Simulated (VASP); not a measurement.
Input of a VASP 6.6.1 run:

The input INCAR:

```
  ALGO = Normal
  EDIFF = 1E-7
  EDIFFG = -0.04
  ENCUT = 500
  GGA = PE
  GGA_COMPAT = False
  IBRION = 2
  ISIF = 3
  ISMEAR = 0
  LASPH = True
  LCHARG = False
  LMAXMIX = 6
  LREAL = False
  LWAVE = False
  NELM = 200
  NELMIN = 4
  NSW = 90
  PREC = Accurate
  SIGMA = 0.1
```

Contents of KPOINTS:

```
k-points
0
Gamma
  6 6 6
```

The input POSCAR:

```
NdZrS2
1.0
    1.9525640493      1.1273133795      6.2092970384
   -1.9525640493      1.1273133795      6.2092970384
    0.0000000000     -2.2546267590      6.2092970384
Nd Zr S
1 1 2
Direct
    0.5000000000      0.5000000000      0.5000000000
    0.0000000000      0.0000000000      0.0000000000
    0.7417227085      0.7417227085      0.7417227085
    0.2582772915      0.2582772915      0.2582772915
```

Potentials or basis: VASP PAW PBE potentials, release 64 (Nd_3, Zr_sv, S), 4f in core.

Command:

```sh
$ cat potpaw_PBE.64/Nd_3/POTCAR potpaw_PBE.64/Zr_sv/POTCAR potpaw_PBE.64/S/POTCAR > POTCAR
$ mpirun -np 1 vasp_std > vasp.out
```

(1) What does it give for the relaxed cell?

(2) Predict the space group after relaxing (to 0.1 Å).

## Answers

(1) a = 6.797 Å, b = 6.797 Å, c = 6.797 Å, α = 32.86°, β = 32.86°, γ = 32.86°.

(2) R-3m (No. 166).

Caveat: the run has no spin polarisation.

Timing: the PBE cell relaxation behind this (4 atoms in its input) needed 8.2 min on one MPI rank of Intel Xeon Platinum 8488C (Sapphire Rapids). The host was shared, so the time is rough.
